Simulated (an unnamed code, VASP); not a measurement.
## Two plane-wave programs on SiO2

Contents of INCAR:

```
PREC     = Accurate       # precision mode
ENCUT    = 520            # plane-wave cutoff, eV
EDIFF    = 1E-6           # SCF threshold, eV
ISMEAR   = 0              # smearing method
SIGMA    = 0.05           # smearing width, eV
LREAL    = F              # projectors in reciprocal space
LASPH    = T              # aspherical terms in the spheres
NELM     = 80             # most SCF steps
ALGO     = Normal         # electronic algorithm
ISIF     = 2              # what is computed and relaxed
LWAVE    = F              # write WAVECAR
LCHARG   = F              # write CHGCAR
GGA      = CA             # functional
NBANDS   = 25             # bands
```

Contents of KPOINTS:

```
Automatic mesh
0
Gamma
  6 6 10
```

Contents of POSCAR:

```
SiO2
1.0
    4.3674550431      0.0000000000      0.0000000000
    0.0000000000      4.3674550431      0.0000000000
    0.0000000000      0.0000000000      2.3317842475
Si O
2 4
Direct
    0.5000000000      0.5000000000      0.5000000000
    0.0000000000      0.0000000000      0.0000000000
    0.6944252994      0.6944252994      0.0000000000
    0.1944252994      0.8055747006      0.5000000000
    0.3055747006      0.3055747006      0.0000000000
    0.8055747006      0.1944252994      0.5000000000
```

Input for the unnamed code:

```yaml
crystal:
  lattice:
    - [4.3674550431, 0.0, 0.0]
    - [0.0, 4.3674550431, 0.0]
    - [0.0, 0.0, 2.3317842475]
  atoms:
    - { symbol: Si, position: [0.5, 0.5, 0.5] }
    - { symbol: Si, position: [0.0, 0.0, 0.0] }
    - { symbol: O, position: [0.6944252994, 0.6944252994, 0.0] }
    - { symbol: O, position: [0.1944252994, 0.8055747006, 0.5] }
    - { symbol: O, position: [0.3055747006, 0.3055747006, 0.0] }
    - { symbol: O, position: [0.8055747006, 0.1944252994, 0.5] }
basis:
  ecutwfc: 520.0
kpoints:
  mp_grid: { grid: [6, 6, 10] }
hamiltonian:
  xc: lda
  pseudopotentials: { kind: paw, paw: { folder: soft_1 } }
scf:
  occupations: { method: gaussian, width: 0.05 }
output:
  forces: true
  stress: true
  eigenvalues: true
```

Alike in both runs: task single point; functional LDA; k mesh 6 × 6 × 10; occupations gaussian, width 0.05 eV; no spin polarisation.

|  | VASP | unnamed code |
| --- | --- | --- |
| version | VASP 6.6.1 | unnamed code |
| potentials or method | VASP PAW LDA potentials, release 64 (Si, O), cutoff 520 eV | scalar-relativistic, plane waves, PAW |
| valence electrons in the cell | 32 | 32 |

The unnamed code gave:

| Quantity | Value |
| --- | --- |
| gap on the k mesh at the Fermi level (eV) | 6.21 |
| least direct gap on the mesh (eV) | 6.21 |
| rms of the force components (eV/Å) | 0.347 |

Task: Estimate VASP's values.

Result: gap on the k mesh at the Fermi level (eV): 6.18; least direct gap on the mesh (eV): 6.18; rms of the force components (eV/Å): 0.290.

LDA's correlation is that of Perdew and Zunger in VASP and of Perdew and Wang (1992) in the unnamed code. Atom by atom the forces differ by 0.057 eV/Å (rms over components).

Time and hardware:

- unnamed code: 4.8 s of wall time on 2 threads of an Arm Neoverse N1, started by `dft run input.yaml --threads 2 --pin off --max-ram 4096MiB --backend cpu --events-out ev --progress --plain --runs-dir out`.

Each time is that of a single run on a shared host, so it is rough. A run may also have computed things that aren't shown. The unnamed code was a development build. These times show the scale of the cost.
